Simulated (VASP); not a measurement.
# Hf (P6_3/mmc) in VASP: a series of runs

The runs below take Hf through single point, with PBE.

All numbers are computed with VASP 6.6.1; they aren't measurements. Logs are shortened: lines on timing, memory, paths and dates and some standing lists are left out, and cuts for length are marked.

### 1 The cell of the first run

Symmetry: P6_3/mmc, No. 194, hexagonal system. Conventional cell: a = 3.170 Å, b = 3.170 Å, c = 5.000 Å, α = 90.00°, β = 90.00°, γ = 120.00°. Hf (site symmetry -6m2) has 12 Hf at 3.10 to 3.17 Å within 4.1 Å.

### 2 Single point, PBE

File INCAR:

```
PREC = Accurate ; ENCUT = 500
EDIFF = 1E-6 ; ISMEAR = 0
SIGMA = 0.1 ; LREAL = False
LASPH = True ; NELM = 120
ALGO = Normal ; ISIF = 2
LWAVE = False ; LCHARG = False
GGA = PE ; NBANDS = 17
GGA_COMPAT = False
```

File KPOINTS:

```
regular mesh
0
Gamma
  6 6 4
```

File POSCAR:

```
Hf
1.0
    3.1700000000      0.0000000000      0.0000000000
   -1.5850000000      2.7453005000      0.0000000000
    0.0000000000      0.0000000000      5.0000000000
Hf
2
Direct
    0.3333333000      0.6666667000      0.2500000000
    0.6666667000      0.3333333000      0.7500000000
```

Potentials or basis: VASP PAW PBE potentials, release 64 (Hf_pv).

Command:

```bash
> cat potpaw_PBE.64/Hf_pv/POTCAR > POTCAR
> mpirun -np 1 vasp_std > vasp.out
```

OUTCAR:

```text
PREC = Accurate
   ENCUT = 500
   EDIFF = 1E-6
   ISMEAR = 0
   LREAL = False
   LASPH = True
   NELM = 120
   ISIF = 2
   GGA = PE

 ion  position               nearest neighbor table
   1  0.333  0.667  0.250-   2 3.10   2 3.10   2 3.10   2 3.10   2 3.10   2 3.10
   2  0.667  0.333  0.750-   1 3.10   1 3.10   1 3.10   1 3.10   1 3.10   1 3.10

  LATTYP: Found a hexagonal cell.
 ALAT       =     3.1700000000
 C/A-ratio  =     1.5772870662

  Lattice vectors:

 A1 = (   3.1700000000,   0.0000000000,   0.0000000000)
 A2 = (  -1.5850000000,   2.7453005000,   0.0000000000)
 A3 = (   0.0000000000,   0.0000000000,   5.0000000000)

Analysis of symmetry for initial positions (statically):
=====================================================================
 Subroutine PRICEL returns:
 Original cell was already a primitive cell.

 Routine SETGRP: Setting up the symmetry group for a
 hexagonal supercell.

 Subroutine GETGRP returns: Found 24 space group operations
 (whereof 12 operations were pure point group operations)
 out of a pool of 24 trial point group operations.

The static configuration has the point symmetry D_3d.
 The point group associated with its full space group is D_6h.

Analysis of symmetry for dynamics (positions and initial velocities):
=====================================================================
 Subroutine PRICEL returns:
 Original cell was already a primitive cell.

 Routine SETGRP: Setting up the symmetry group for a
 hexagonal supercell.

 Subroutine GETGRP returns: Found 24 space group operations
 (whereof 12 operations were pure point group operations)
 out of a pool of 24 trial point group operations.

The dynamic configuration has the point symmetry D_3d.
 The point group associated with its full space group is D_6h.

 Subroutine INISYM returns: Found 24 space group operations
 (whereof 12 operations are pure point group operations),
 and found     1 'primitive' translations

----------------------------------------------------------------------------------------

                                     Primitive cell

  volume of cell :      43.5130

  direct lattice vectors                    reciprocal lattice vectors
     3.170000000  0.000000000  0.000000000     0.315457413  0.182129424  0.000000000
[... 77 lines left out ...]
   LNONCOLLINEAR =      F non collinear calculations
   LSORBIT =      F    spin-orbit coupling
   LASPH  =      T    aspherical Exc in radial PAW
   ENCUT  =  500.0 eV  36.75 Ry    6.06 a.u.   5.78  5.78  9.12*2*pi/ulx,y,z
   NELM   =    120;   NELMIN=  2; NELMDL= -5     # of ELM steps
   EDIFF  = 0.1E-05   stopping-criterion for ELM
   LREAL  =      F    real-space projection
   EDIFFG = 0.1E-04   stopping-criterion for IOM
   NSW    =      0    number of steps for IOM
   IBRION =     -1    ionic relax: 0-MD 1-quasi-New 2-CG
   NFREE  =      0    steps in history (QN), initial steepest desc. (CG)
   ISIF   =      2    stress and relaxation
   ISYM   =      2    0-nonsym 1-usesym 2-fastsym
   POTIM  = 0.5000    time-step for ionic-motion
   TEBEG  =    0.0;   TEEND  =   0.0 temperature during run
   PSTRESS=    0.0 pullay stress
   NELECT =      20.0000    total number of electrons
   NUPDOWN=      -1.0000    fix difference up-down
   EMIN   =  10.00;   EMAX   =-10.00  energy-range for DOS
   EFERMI =   0.00;   METHOD = LEGACY
   ISMEAR =     0;   SIGMA  =   0.10  broadening in eV -4-tet -1-fermi 0-gaus
   EFERMI_NEDOS =   21; number of points for ismear=-14 and -15
   IALGO  =     38    algorithm
   IMIX   =      4    mixing-type and parameters
     AMIX     =   0.40;   BMIX     =  1.00
     AMIX_MAG =   1.60;   BMIX_MAG =  1.00
  volume/ion in A,a.u.               =      21.76       146.82
  Fermi-wavevector in a.u.,A,eV,Ry     =   1.263412  2.387503 21.717765  1.596211
  Thomas-Fermi vector in A             =   2.396770
   LORBIT       =      0    0 simple, 1 ext, 2 COOP (PROOUT), +10 PAW based schemes
   GGA     = PE    functional components
   LHFCALC =     F    Hartree Fock is set to
   AEXX    =    0.0000 exact exchange contribution
   IVDW    =     0    specifies the selected vdW correction
   LEPSILON=     F    determine dielectric tensor
   LRPA    =     F    only Hartree local field effects (RPA)
 non-spin polarized calculation
 Gauss-broadening in eV      SIGMA  =   0.10
  energy-cutoff  :      500.00
  volume of cell :       43.51
 maximum number of plane-waves:      1132
 NGX is ok and might be reduce to    24
   NGX = 11   NGY = 11   NGZ = 19

 number of electron      19.9999999 magnetization

 Free energy of the ion-electron system (eV)
  ---------------------------------------------------
  ext. energy  EPLUGINS =         0.00000000
  ---------------------------------------------------
  free energy    TOTEN  =       -19.81060904 eV

  energy without entropy =      -19.79307266  energy(sigma->0) =      -19.80184085

 E-fermi :   5.1735     XC(G=0): -11.4104

 val. band max:        5.0619722478   @ k =   0.1667   0.0000   0.0000
 cond. band min:       5.1833498765   @ k =   0.3333   0.3333   0.2500
 fundamental gap:      0.1213776287
 Fermi energy:         5.1735109160

 k-point     1 :       0.0000    0.0000    0.0000
  band No.  band energies     occupation
      1     -25.9419      2.00000
      2     -25.1306      2.00000
      3     -25.1306      2.00000
      4     -24.9889      2.00000
      5     -24.9889      2.00000
      6     -24.9842      2.00000
[... 397 lines left out ...]
      4     -25.4866      2.00000
      5     -25.1331      2.00000
      6     -25.1331      2.00000
[... 9 lines left out ...]
     16      10.3094      0.00000
     17      13.9715      0.00000

------------------------ aborting loop because EDIFF is reached ----------------------------------------

  FORCE on cell =-STRESS in cart. coord.  units (eV):
  Direction    XX          YY          ZZ          XY          YZ          ZX
  --------------------------------------------------------------------------------------
  -------------------------------------------------------------------------------------
  Total        0.8981996      0.8981996      1.1750281      0.0000000      0.0000000      0.0000000
  in kB       33.0722928     33.0722921     43.2652973      0.0000000      0.0000000      0.0000000
  external PRESSURE =      36.4699607 kB  Pullay stress =       0.0000000 kB

 VOLUME and BASIS-vectors are now :
 -----------------------------------------------------------------------------
  energy-cutoff  :      500.00
  volume of cell :       43.51
      direct lattice vectors                 reciprocal lattice vectors
     3.170000000  0.000000000  0.000000000     0.315457413  0.182129424  0.000000000
    -1.585000000  2.745300500  0.000000000     0.000000000  0.364258849  0.000000000
     0.000000000  0.000000000  5.000000000     0.000000000  0.000000000  0.200000000

 POSITION                                       TOTAL-FORCE (eV/Angst)
 -----------------------------------------------------------------------------------
     -0.00000      1.83020      1.25000        -0.000000     -0.000000      0.000000
      1.58500      0.91510      3.75000         0.000000      0.000000      0.000000
 -----------------------------------------------------------------------------------
    total drift:                                0.000006     -0.000004      0.000009

  FREE ENERGIE OF THE ION-ELECTRON SYSTEM (eV)
  ---------------------------------------------------
  free  energy   TOTEN  =       -19.8106090379 eV

  energy  without entropy=      -19.7930726584  energy(sigma->0) =      -19.80184085
```

stdout:

```text
POSCAR found type information on POSCAR Hf
 POSCAR found :  1 types and       2 ions
 scaLAPACK will be used
 LDA part: xc-table for (Slater+PW92), standard interpolation
 POSCAR, INCAR and KPOINTS ok, starting setup
 FFT: planning ... GRIDC
 FFT: planning ... GRID_SOFT
 FFT: planning ... GRID
 WAVECAR not read
 entering main loop
```

Run time: 18 s. Hardware: 1 thread of AMD EPYC 7R43 (Zen 3), shared host; peak memory 0.12 GiB.

What came out:

```yaml
Free_energy: -19.8106 eV
Pressure: 3.6 GPa
Band_gap_on_the_k_mesh: zero (band 10 reaches 6.29 eV, above the bottom of band 11 at 4.94 eV)
```

Caveat: the k points lie up to 0.38 Å⁻¹ apart; spin-orbit coupling is left out, which moves the levels of the heavy elements.

### 3 Single point, PBE

This run uses another cell than the first one, of 22.54 Å³/atom, 1.036 times its volume.

File INCAR:

```
PREC = Accurate
ENCUT = 500
EDIFF = 1E-6
ISMEAR = 0
SIGMA = 0.1
LREAL = False
LASPH = True
NELM = 120
ALGO = Normal
ISIF = 2
LWAVE = False
LCHARG = False
GGA = PE
NBANDS = 17
GGA_COMPAT = False
```

File KPOINTS:

```
Automatic mesh
0
Gamma
  15 15 8
```

File POSCAR:

```
Hf
1.0
    3.2050008957      0.0000000000      0.0000000000
   -1.6025004478      2.7756121948      0.0000000000
    0.0000000000      0.0000000000      5.0665808531
Hf
2
Direct
    0.3333333333      0.6666666667      0.2500000000
    0.6666666667      0.3333333333      0.7500000000
```

Potentials or basis: VASP PAW PBE potentials, release 64 (Hf_pv).

Command:

```bash
> cat potpaw_PBE.64/Hf_pv/POTCAR > POTCAR
> mpirun -np 1 vasp_std > vasp.out
```

OUTCAR:

```text
PREC = Accurate
   ENCUT = 500
   EDIFF = 1E-6
   ISMEAR = 0
   LREAL = False
   LASPH = True
   NELM = 120
   ISIF = 2
   GGA = PE

 ion  position               nearest neighbor table
   1  0.333  0.667  0.250-   2 3.14   2 3.14   2 3.14   2 3.14   2 3.14   2 3.14
   2  0.667  0.333  0.750-   1 3.14   1 3.14   1 3.14   1 3.14   1 3.14   1 3.14

  LATTYP: Found a hexagonal cell.
 ALAT       =     3.2050008957
 C/A-ratio  =     1.5808360178

  Lattice vectors:

 A1 = (   3.2050008957,   0.0000000000,   0.0000000000)
 A2 = (  -1.6025004478,   2.7756121948,   0.0000000000)
 A3 = (   0.0000000000,   0.0000000000,   5.0665808531)

Analysis of symmetry for initial positions (statically):
=====================================================================
 Subroutine PRICEL returns:
 Original cell was already a primitive cell.

 Routine SETGRP: Setting up the symmetry group for a
 hexagonal supercell.

 Subroutine GETGRP returns: Found 24 space group operations
 (whereof 12 operations were pure point group operations)
 out of a pool of 24 trial point group operations.

The static configuration has the point symmetry D_3d.
 The point group associated with its full space group is D_6h.

Analysis of symmetry for dynamics (positions and initial velocities):
=====================================================================
 Subroutine PRICEL returns:
 Original cell was already a primitive cell.

 Routine SETGRP: Setting up the symmetry group for a
 hexagonal supercell.

 Subroutine GETGRP returns: Found 24 space group operations
 (whereof 12 operations were pure point group operations)
 out of a pool of 24 trial point group operations.

The dynamic configuration has the point symmetry D_3d.
 The point group associated with its full space group is D_6h.

 Subroutine INISYM returns: Found 24 space group operations
 (whereof 12 operations are pure point group operations),
 and found     1 'primitive' translations

----------------------------------------------------------------------------------------

                                     Primitive cell

  volume of cell :      45.0715

  direct lattice vectors                    reciprocal lattice vectors
     3.205000896  0.000000000  0.000000000     0.312012393  0.180140439  0.000000000
    -1.602500448  2.775612195  0.000000000     0.000000000  0.360280879  0.000000000
     0.000000000  0.000000000  5.066580853     0.000000000  0.000000000  0.197371764

  length of vectors
     3.205000896  3.205000896  5.066580853     0.360280879  0.360280879  0.197371764

  position of ions in fractional coordinates (direct lattice)
     0.333333333  0.666666667  0.250000000
     0.666666667  0.333333333  0.750000000

  ion indices of the primitive-cell ions
   primitive index   ion index
                 1           1
                 2           2

----------------------------------------------------------------------------------------

 KPOINTS: Automatic mesh

Automatic generation of k-mesh.
 Grid dimensions read from file:
 generate k-points for:   15   15    8

 Generating k-lattice:

  Cartesian coordinates                     Fractional coordinates (reciprocal lattice)
     0.020800826  0.012009363  0.000000000     0.066666667  0.000000000  0.000000000
     0.000000000  0.024018725  0.000000000     0.000000000  0.066666667  0.000000000
     0.000000000  0.000000000  0.024671470     0.000000000  0.000000000  0.125000000

  Length of vectors
     0.024018725  0.024018725  0.024671470

  Shift w.r.t. Gamma in fractional coordinates (k-lattice)
     0.000000000  0.000000000  0.000000000

 Subroutine IBZKPT returns following result:
 ===========================================

 Found    135 irreducible k-points:

 Following reciprocal coordinates:
            Coordinates               Weight
  0.000000  0.000000  0.000000      1.000000
  0.066667 -0.000000  0.000000      6.000000
  0.133333  0.000000  0.000000      6.000000
  0.200000  0.000000  0.000000      6.000000
  0.266667  0.000000  0.000000      6.000000
  0.333333 -0.000000  0.000000      6.000000
[... 16 lines left out ...]
  0.333333  0.200000  0.000000     12.000000
  0.400000  0.200000  0.000000      6.000000
 [... further k-points ...]
   k-points           NKPTS =    135   k-points in BZ     NKDIM =    135   number of bands    NBANDS=     17
   number of dos      NEDOS =    301   number of ions     NIONS =      2
   total plane-waves  NPLWV =  23040
   dimension x,y,z NGX =    24 NGY =   24 NGZ =   40
   dimension x,y,z NGXF=    48 NGYF=   48 NGZF=   80
   ions per type =               2
   NGX,Y,Z   is equivalent  to a cutoff of  12.45, 12.45, 13.12 a.u.
   NGXF,Y,Z  is equivalent  to a cutoff of  24.90, 24.90, 26.25 a.u.
 SYSTEM =  unknown system
   PREC   = accura    normal or accurate (medium, high low for compatibility)
   ISTART =      0    job   : 0-new  1-cont  2-samecut
   ICHARG =      2    charge: 1-file 2-atom 10-const
   ISPIN  =      1    spin polarized calculation?
   LNONCOLLINEAR =      F non collinear calculations
   LSORBIT =      F    spin-orbit coupling
   LASPH  =      T    aspherical Exc in radial PAW
   ENCUT  =  500.0 eV  36.75 Ry    6.06 a.u.   5.84  5.84  9.24*2*pi/ulx,y,z
   NELM   =    120;   NELMIN=  2; NELMDL= -5     # of ELM steps
   EDIFF  = 0.1E-05   stopping-criterion for ELM
   LREAL  =      F    real-space projection
   EDIFFG = 0.1E-04   stopping-criterion for IOM
   NSW    =      0    number of steps for IOM
   IBRION =     -1    ionic relax: 0-MD 1-quasi-New 2-CG
   NFREE  =      0    steps in history (QN), initial steepest desc. (CG)
   ISIF   =      2    stress and relaxation
   ISYM   =      2    0-nonsym 1-usesym 2-fastsym
   POTIM  = 0.5000    time-step for ionic-motion
   TEBEG  =    0.0;   TEEND  =   0.0 temperature during run
   PSTRESS=    0.0 pullay stress
   NELECT =      20.0000    total number of electrons
   NUPDOWN=      -1.0000    fix difference up-down
   EMIN   =  10.00;   EMAX   =-10.00  energy-range for DOS
   EFERMI =   0.00;   METHOD = LEGACY
   ISMEAR =     0;   SIGMA  =   0.10  broadening in eV -4-tet -1-fermi 0-gaus
   EFERMI_NEDOS =   21; number of points for ismear=-14 and -15
   IALGO  =     38    algorithm
   IMIX   =      4    mixing-type and parameters
     AMIX     =   0.40;   BMIX     =  1.00
     AMIX_MAG =   1.60;   BMIX_MAG =  1.00
  volume/ion in A,a.u.               =      22.54       152.08
  Fermi-wavevector in a.u.,A,eV,Ry     =   1.248679  2.359661 21.214198  1.559200
  Thomas-Fermi vector in A             =   2.382755
   LORBIT       =      0    0 simple, 1 ext, 2 COOP (PROOUT), +10 PAW based schemes
   GGA     = PE    functional components
   LHFCALC =     F    Hartree Fock is set to
   AEXX    =    0.0000 exact exchange contribution
   IVDW    =     0    specifies the selected vdW correction
   LEPSILON=     F    determine dielectric tensor
   LRPA    =     F    only Hartree local field effects (RPA)
 non-spin polarized calculation
 Gauss-broadening in eV      SIGMA  =   0.10
  energy-cutoff  :      500.00
  volume of cell :       45.07
 maximum number of plane-waves:      1164
 NGX is ok and might be reduce to    24
   NGX = 11   NGY = 11   NGZ = 19

 number of electron      20.0000005 magnetization

 Free energy of the ion-electron system (eV)
  ---------------------------------------------------
  ext. energy  EPLUGINS =         0.00000000
  ---------------------------------------------------
  free energy    TOTEN  =       -19.85373860 eV

  energy without entropy =      -19.84652905  energy(sigma->0) =      -19.85013383

 E-fermi :   4.8776     XC(G=0): -11.2500

 val. band max:        4.8543877981   @ k =   0.1333   0.0000   0.0000
 cond. band min:       4.9007456731   @ k =   0.1333   0.0667   0.2500
 fundamental gap:      0.0463578750
 Fermi energy:         4.8775999239

 k-point     1 :       0.0000    0.0000    0.0000
  band No.  band energies     occupation
      1     -26.2163      2.00000
      2     -25.4881      2.00000
      3     -25.4881      2.00000
      4     -25.3691      2.00000
      5     -25.3627      2.00000
      6     -25.3627      2.00000
[... 9 lines left out ...]
     16       7.4828      0.00000
     17      10.1602      0.00000
[... 441 lines left out ...]
 k-point    24 :       0.4000    0.2000    0.0000
  band No.  band energies     occupation
      1     -25.9846      2.00000
      2     -25.8448      2.00000
      3     -25.8016      2.00000
      4     -25.7558      2.00000
      5     -25.6312      2.00000
      6     -25.5744      2.00000
[... 9 lines left out ...]
     16      10.7626      0.00000
     17      11.2149      0.00000

 [... further k-points ...]

------------------------ aborting loop because EDIFF is reached ----------------------------------------

  FORCE on cell =-STRESS in cart. coord.  units (eV):
  Direction    XX          YY          ZZ          XY          YZ          ZX
  --------------------------------------------------------------------------------------
  -------------------------------------------------------------------------------------
  Total       -0.1168710     -0.1168710     -0.1389741     -0.0000000      0.0000000     -0.0000000
  in kB       -4.1544692     -4.1544692     -4.9401778     -0.0000000      0.0000000     -0.0000000
  external PRESSURE =      -4.4163721 kB  Pullay stress =       0.0000000 kB

 VOLUME and BASIS-vectors are now :
 -----------------------------------------------------------------------------
  energy-cutoff  :      500.00
  volume of cell :       45.07
      direct lattice vectors                 reciprocal lattice vectors
     3.205000896  0.000000000  0.000000000     0.312012393  0.180140439  0.000000000
    -1.602500448  2.775612195  0.000000000     0.000000000  0.360280879  0.000000000
     0.000000000  0.000000000  5.066580853     0.000000000  0.000000000  0.197371764

 POSITION                                       TOTAL-FORCE (eV/Angst)
 -----------------------------------------------------------------------------------
     -0.00000      1.85041      1.26665        -0.000000      0.000000      0.000000
      1.60250      0.92520      3.79994         0.000000     -0.000000      0.000000
 -----------------------------------------------------------------------------------
    total drift:                                0.000000     -0.000000      0.000000

  FREE ENERGIE OF THE ION-ELECTRON SYSTEM (eV)
  ---------------------------------------------------
  free  energy   TOTEN  =       -19.8537386024 eV

  energy  without entropy=      -19.8465290480  energy(sigma->0) =      -19.85013383
```

Wall time 2 min (1 thread of AMD EPYC 7R43 (Zen 3), shared host); peak memory 0.18 GiB.

What came out:

```yaml
Free_energy: -19.8537 eV
Pressure: -0.4 GPa
Band_gap_on_the_k_mesh: zero (band 10 reaches 6.05 eV, above the bottom of band 11 at 4.44 eV)
```

Caveat: spin-orbit coupling is left out, which moves the levels of the heavy elements.
